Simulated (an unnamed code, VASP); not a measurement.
# One calculation of InSe2, two programs

```xyz
6
Lattice="3.8328 0.0000 0.0000 0.0000 3.8328 0.0000 0.0000 0.0000 9.3405" Properties=species:S:1:pos:R:3 pbc="T T T"
In   -0.0312    1.8852    6.5861
In    1.8852   -0.0312    2.7544
Se   -0.0254    1.8910    3.4279
Se    1.8910   -0.0254    5.9127
Se    0.0707    0.0707    0.0000
Se    1.9871    1.9871    0.0000
```

Change from the starting cell: mode 1 (-27.7 1/cm) frozen in, largest displacement +0.100 Å.

Alike in both runs: task single point; functional PBEsol; k mesh 12 × 12 × 6; occupations gaussian, width 0.15 eV; no spin polarisation.

|  | VASP | unnamed code |
| --- | --- | --- |
| version | VASP 6.6.1 | unnamed code |
| potentials or method | VASP PAW PBE potentials, release 64 (In_d, Se), cutoff 520 eV | scalar-relativistic, plane waves, PAW |
| valence electrons in the cell | 50 | 90 |

|  | VASP | unnamed code | unnamed code less VASP |
| --- | --- | --- | --- |
| gap on the k mesh at the Fermi level (eV) | none | none | - |
| pressure (GPa) | 0.0 | -0.1 | -0.08 |
| traceless stress, the component that is largest in VASP (GPa) | 0.17 | 0.22 | +0.049 |
| rms of the force components (eV/Å) | 0.011 | 0.012 | +0.0006 |

VASP's potentials were made for PBE, not for PBEsol. Atom by atom the forces differ by 0.001 eV/Å (rms over components). A gap of «none» marks a metal or a gap that the smearing closes. VASP's potentials hold 50 valence electrons a cell and the unnamed code's 90, so a difference there can come from the potentials and not from the codes.

Run times:

- unnamed code: 28 s of wall time on 2 threads of an Intel Xeon 6975P-C (Granite Rapids), started by `dft run input.yaml --threads 2 --pin off --max-ram 5120MiB --backend cpu --events-out ev --progress --plain --runs-dir out`.

Each run was timed once on a shared host, so it is rough. A time includes anything else that the run computed. The unnamed code was a development build. These times show the scale of the cost.
